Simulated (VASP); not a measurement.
# CdS (F-43m) in VASP: a series of runs, part 2 of 2

VASP 6.6.1.

### Step 3. Vibrations by perturbation theory, PBE (25.50 Å³/atom)

This run uses another cell than the first one, of 25.50 Å³/atom.

Input file INCAR:

```
ALGO = Normal ; EDIFF = 1E-8
ENCUT = 500 ; GGA = PE
GGA_COMPAT = False ; IBRION = 8
ISIF = 2 ; ISMEAR = 0
LASPH = True ; LCHARG = False
LEPSILON = True ; LREAL = False
LWAVE = False ; NELM = 120
NSW = 1 ; PREC = Accurate
SIGMA = 0.01
```

Input file KPOINTS:

```
k-points
0
Gamma
  8 8 8
```

Input file POSCAR:

```
CdS
1.0
    0.0000000000      2.9433231528      2.9433231528
    2.9433231528      0.0000000000      2.9433231528
    2.9433231528      2.9433231528      0.0000000000
Cd S
1 1
Direct
    0.0000000000      0.0000000000      0.0000000000
    0.2500000000      0.2500000000      0.2500000000
```

Potentials or basis: VASP PAW PBE potentials, release 64 (Cd, S).

Run with:

```bash
$ cat potpaw_PBE.64/Cd/POTCAR potpaw_PBE.64/S/POTCAR > POTCAR
$ mpirun -np 1 vasp_std > vasp.out
```

OUTCAR:

```text
EDIFF = 1E-8
   ENCUT = 500
   GGA = PE
   IBRION = 8
   ISIF = 2
   ISMEAR = 0
   LASPH = True
   LEPSILON = True
   LREAL = False
   NELM = 120
   NSW = 1
   PREC = Accurate

 ion  position               nearest neighbor table
   1  0.000  0.000  0.000-   2 2.55   2 2.55   2 2.55   2 2.55
   2  0.250  0.250  0.250-   1 2.55   1 2.55   1 2.55   1 2.55

  LATTYP: Found a face centered cubic cell.
 ALAT       =     5.8866463056

  Lattice vectors:

 A1 = (   0.0000000000,   2.9433231528,   2.9433231528)
 A2 = (   2.9433231528,   0.0000000000,   2.9433231528)
 A3 = (   2.9433231528,   2.9433231528,   0.0000000000)

Analysis of symmetry for initial positions (statically):
=====================================================================
 Subroutine PRICEL returns:
 Original cell was already a primitive cell.

 Routine SETGRP: Setting up the symmetry group for a
 face centered cubic supercell.

 Subroutine GETGRP returns: Found 24 space group operations
 (whereof 24 operations were pure point group operations)
 out of a pool of 48 trial point group operations.

The static configuration has the point symmetry T_d .

Analysis of symmetry for dynamics (positions and initial velocities):
=====================================================================
 Subroutine PRICEL returns:
 Original cell was already a primitive cell.

 Routine SETGRP: Setting up the symmetry group for a
 face centered cubic supercell.

 Subroutine GETGRP returns: Found 24 space group operations
[... 642 lines left out ...]
          XX          YY          ZZ          XY          YZ          ZX
  --------------------------------------------------------------------------------
  x    -0.00000    -0.00000     0.00000     0.00000    -0.64749    -0.00000
  y     0.00000    -0.00000     0.00000     0.00000     0.00000    -0.64749
  z    -0.00000     0.00000     0.00000    -0.64749     0.00000     0.00000

 BORN EFFECTIVE CHARGES (including local field effects) (in |e|, cummulative output)
 ---------------------------------------------------------------------------------
 ion    1
    1     2.23913     0.00000     0.00000
    2     0.00000     2.23913     0.00000
    3    -0.00000     0.00000     2.23913
 ion    2
    1    -2.23913     0.00000     0.00000
    2     0.00000    -2.23913     0.00000
    3     0.00000    -0.00000    -2.23913

 INTERNAL STRAIN TENSOR FOR ION    2 for displacements in x,y,z  (eV/Angst):
          X           Y           Z          XY          YZ          ZX
  --------------------------------------------------------------------------------
  x     0.00000    -0.00000    -0.00000     0.00000    -6.07493     0.00000
  y     0.00000    -0.00000     0.00000     0.00000     0.00000    -6.07493
  z    -0.00000    -0.00000     0.00000    -6.07493     0.00000     0.00000

 SECOND DERIVATIVES (NOT SYMMETRIZED)
 ------------------------------------
               1X          1Y          1Z          2X          2Y          2Z
  1X    -4.696220    0.000000    0.000000    4.696220    0.000000    0.000000
  1Y     0.000000   -4.696220    0.000000    0.000000    4.696220    0.000000
  1Z     0.000000    0.000000   -4.696220    0.000000    0.000000    4.696220
  2X     4.741446    0.000000    0.000000   -4.741446    0.000000    0.000000
  2Y     0.000000    4.741446    0.000000    0.000000   -4.741446    0.000000
  2Z     0.000000    0.000000    4.741446    0.000000    0.000000   -4.741446

 Eigenvectors and eigenvalues of the dynamical matrix
 ----------------------------------------------------

   1 f  =    6.807997 THz    42.775905 2PiTHz  227.090329 cm-1    28.155600 meV
             X         Y         Z           dx          dy          dz
      0.000000  0.000000  0.000000     0.000000    0.469358    0.000000
      1.471662  1.471662  1.471662     0.000000   -0.883008    0.000000
[... 21 lines left out ...]
   6 f/i=    0.013521 THz     0.084954 2PiTHz    0.451008 cm-1     0.055918 meV
             X         Y         Z           dx          dy          dz
      0.000000  0.000000  0.000000     0.000000    0.000000    0.883008
      1.471662  1.471662  1.471662     0.000000    0.000000    0.469358

--------------------------------------------------------------------------------------------------------

 MACROSCOPIC STATIC DIELECTRIC TENSOR IONIC CONTRIBUTION
 ------------------------------------------------------
           3.770003     0.000000    -0.000000
           0.000000     3.770003    -0.000000
          -0.000000    -0.000000     3.770003
 ------------------------------------------------------

 ELASTIC MODULI CONTR FROM IONIC RELAXATION (kBar)
 Direction    XX          YY          ZZ          XY          YZ          ZX
 --------------------------------------------------------------------------------
 XX          -0.0000     -0.0000     -0.0000     -0.0000     -0.0000      0.0000
 YY          -0.0000     -0.0000      0.0000     -0.0000     -0.0000     -0.0000
 ZZ          -0.0000      0.0000     -0.0000      0.0000     -0.0000      0.0000
 XY          -0.0000     -0.0000      0.0000   -249.6261      0.0000      0.0000
 YZ          -0.0000     -0.0000     -0.0000      0.0000   -249.6261      0.0000
 ZX           0.0000     -0.0000      0.0000      0.0000      0.0000   -249.6261
 --------------------------------------------------------------------------------

 PIEZOELECTRIC TENSOR IONIC CONTR  for field in x, y, z        (C/m^2)
          XX          YY          ZZ          XY          YZ          ZX
  --------------------------------------------------------------------------------
  x     0.00000     0.00000     0.00000     0.00000     0.91283     0.00000
  y    -0.00000     0.00000    -0.00000    -0.00000     0.00000     0.91283
  z     0.00000     0.00000    -0.00000     0.91283    -0.00000    -0.00000
```

OSZICAR:

```text
N       E                     dE             d eps       ncg     rms          rms(c)
DAV:   1     0.110456837719E+03    0.11046E+03   -0.89938E+03   754   0.122E+03
DAV:   2    -0.154252670596E+01   -0.11200E+03   -0.10639E+03   859   0.296E+02
DAV:   3    -0.665180580023E+01   -0.51093E+01   -0.50914E+01   904   0.654E+01
DAV:   4    -0.668947314508E+01   -0.37667E-01   -0.37659E-01   834   0.563E+00
[... 166 lines left out ...]
RMM:  11    -0.107857776928E+00   -0.36028E-07   -0.96738E-09  3919   0.318E-05    0.456E-06
RMM:  12    -0.107857741783E+00    0.35145E-07   -0.23732E-09  3573   0.542E-06    0.261E-06
RMM:  13    -0.107857755294E+00   -0.13511E-07   -0.80585E-09  2858   0.242E-06    0.235E-07
RMM:  14    -0.107857756176E+00   -0.88233E-09   -0.34740E-10  1858   0.105E-06    0.184E-07
 Linear response finished
```

stdout:

```text
POSCAR found type information on POSCAR CdS
 POSCAR found :  2 types and       2 ions
 scaLAPACK will be used
 LDA part: xc-table for (Slater+PW92), standard interpolation
 POSCAR, INCAR and KPOINTS ok, starting setup
 FFT: planning ... GRIDC
 FFT: planning ... GRID_SOFT
 FFT: planning ... GRID
 WAVECAR not read
 entering main loop
[... 23 lines left out ...]
  Direction:   3
 dielectric tensor                  component  3 :     0.882     0.800     6.603
 Linear response DOF=           2
 Linear response progress:
 first order change of Fermi-energy   0.22539E+00
 force on displaced ion       1 direction 1 :  -4.696   0.000   0.000
 Born effective charge ion    1 direction 1 :   2.228   0.000   0.000
 Linear response progress:
 first order change of Fermi-energy  -0.22507E+00
 force on displaced ion       2 direction 1 :  -4.741   0.000   0.000
 Born effective charge ion    2 direction 1 :  -2.250   0.000   0.000
 Born effective charges drift removed
 Linear response finished
```

Run time: 7.6 min. Hardware: 1 thread of Intel Xeon 8481C, shared host; peak memory 0.31 GiB.

What came out:

```
Electronic dielectric tensor (diagonal)                 : 6.60
Born charges (mean of the diagonal)                     : Cd +2.24; S -2.24 e
Highest phonon frequency at Γ, LO-TO splitting left out : 227 cm⁻¹
```

Phonon frequencies in cm⁻¹ (negative: imaginary):
```tsv
q point	frequencies
(0.000, 0.000, 0.000)	0 0 0 227 227 227
```

Electronic dielectric tensor:
```
6.60 0.00 0.00
0.00 6.60 0.00
0.00 0.00 6.60
```

Born effective charge tensors (e):
atom 1, Cd
```
2.24 0.00 0.00
0.00 2.24 0.00
0.00 0.00 2.24
```
atom 2, S
```
-2.24  0.00  0.00
 0.00 -2.24  0.00
 0.00  0.00 -2.24
```

Caveat: the cell stands under pressure or tension, which shifts response properties.

### Step 4. Vibrations by perturbation theory, PBE (26.54 Å³/atom)

This run uses another cell than the first one, of 26.54 Å³/atom.

Input file INCAR:

```
SYSTEM = CdS
  ALGO = Normal
  EDIFF = 1E-8
  ENCUT = 500
  GGA = PE
  GGA_COMPAT = .False.
  IBRION = 8
  ISIF = 2
  ISMEAR = 0
  LASPH = .True.
  LCHARG = .True.
  LEPSILON = .True.
  LREAL = .False.
  LWAVE = .False.
  NELM = 120
  NSW = 1
  PREC = Accurate
  SIGMA = 0.01
```

Input file KPOINTS:

```
k-points
0
Gamma
  8 8 8
  0 0 0
```

Input file POSCAR:

```
CdS
1.0
    0.0000000000      2.9828355610      2.9828355610
    2.9828355610      0.0000000000      2.9828355610
    2.9828355610      2.9828355610      0.0000000000
Cd S
1 1
Direct
    0.0000000000      0.0000000000      0.0000000000
    0.2500000000      0.2500000000      0.2500000000
```

Potentials or basis: VASP PAW PBE potentials, release 64 (Cd, S).

Run with:

```bash
$ cat potpaw_PBE.64/Cd/POTCAR potpaw_PBE.64/S/POTCAR > POTCAR
$ mpirun -np 1 vasp_std > vasp.out
```

OUTCAR:

```text
SYSTEM = CdS
   EDIFF = 1E-8
   ENCUT = 500
   GGA = PE
   IBRION = 8
   ISIF = 2
   ISMEAR = 0
   LASPH = .True.
   LEPSILON = .True.
   LREAL = .False.
   NELM = 120
   NSW = 1
   PREC = Accurate

 ion  position               nearest neighbor table
   1  0.000  0.000  0.000-   2 2.58   2 2.58   2 2.58   2 2.58
   2  0.250  0.250  0.250-   1 2.58   1 2.58   1 2.58   1 2.58
[... 714 lines left out ...]
      0.000000  0.000000  0.000000    -0.250961   -0.397373   -0.000000
      1.491418  1.491418  1.491418     0.471326    0.746301   -0.000000
[... 21 lines left out ...]
   6 f/i=    0.008052 THz     0.050591 2PiTHz    0.268578 cm-1     0.033299 meV
             X         Y         Z           dx          dy          dz
      0.000000  0.000000  0.000000    -0.002347   -0.200956    0.859491
      1.491418  1.491418  1.491418    -0.001249   -0.107000    0.457642

--------------------------------------------------------------------------------------------------------

 MACROSCOPIC STATIC DIELECTRIC TENSOR IONIC CONTRIBUTION
 ------------------------------------------------------
           4.386931    -0.000000    -0.000000
          -0.000000     4.386931     0.000000
          -0.000000     0.000000     4.386931
 ------------------------------------------------------

 ELASTIC MODULI CONTR FROM IONIC RELAXATION (kBar)
 Direction    XX          YY          ZZ          XY          YZ          ZX
 --------------------------------------------------------------------------------
 XX          -0.0000      0.0000      0.0000      0.0000      0.0000      0.0000
 YY           0.0000     -0.0000      0.0000      0.0000      0.0000     -0.0000
 ZZ           0.0000      0.0000     -0.0000      0.0000      0.0000      0.0000
 XY           0.0000      0.0000      0.0000   -166.2860      0.0000      0.0000
 YZ           0.0000      0.0000      0.0000      0.0000   -166.2860      0.0000
 ZX           0.0000     -0.0000      0.0000      0.0000      0.0000   -166.2860
 --------------------------------------------------------------------------------

 PIEZOELECTRIC TENSOR IONIC CONTR  for field in x, y, z        (C/m^2)
          XX          YY          ZZ          XY          YZ          ZX
  --------------------------------------------------------------------------------
  x    -0.00000    -0.00000    -0.00000     0.00000     0.80368    -0.00000
  y     0.00000     0.00000     0.00000     0.00000     0.00000     0.80368
  z     0.00000     0.00000    -0.00000     0.80368    -0.00000     0.00000
```

It took 4.9 min on 1 thread of Intel Xeon 8481C, shared host; peak memory 0.32 GiB.

Results:

* Electronic dielectric tensor (diagonal): 6.80
* Born charges (mean of the diagonal): Cd +2.29; S -2.29 e
* Highest phonon frequency at Γ, LO-TO splitting left out: 211 cm⁻¹

Phonon frequencies in cm⁻¹ (negative: imaginary):
```csv
q point,frequencies
"(0.000, 0.000, 0.000)",0 0 0 211 211 211
```

Electronic dielectric tensor:
```
6.80 0.00 0.00
0.00 6.80 0.00
0.00 0.00 6.80
```

Born effective charge tensors (e):
atom 1, Cd
```
2.29 0.00 0.00
0.00 2.29 0.00
0.00 0.00 2.29
```
atom 2, S
```
-2.29  0.00  0.00
 0.00 -2.29  0.00
 0.00  0.00 -2.29
```
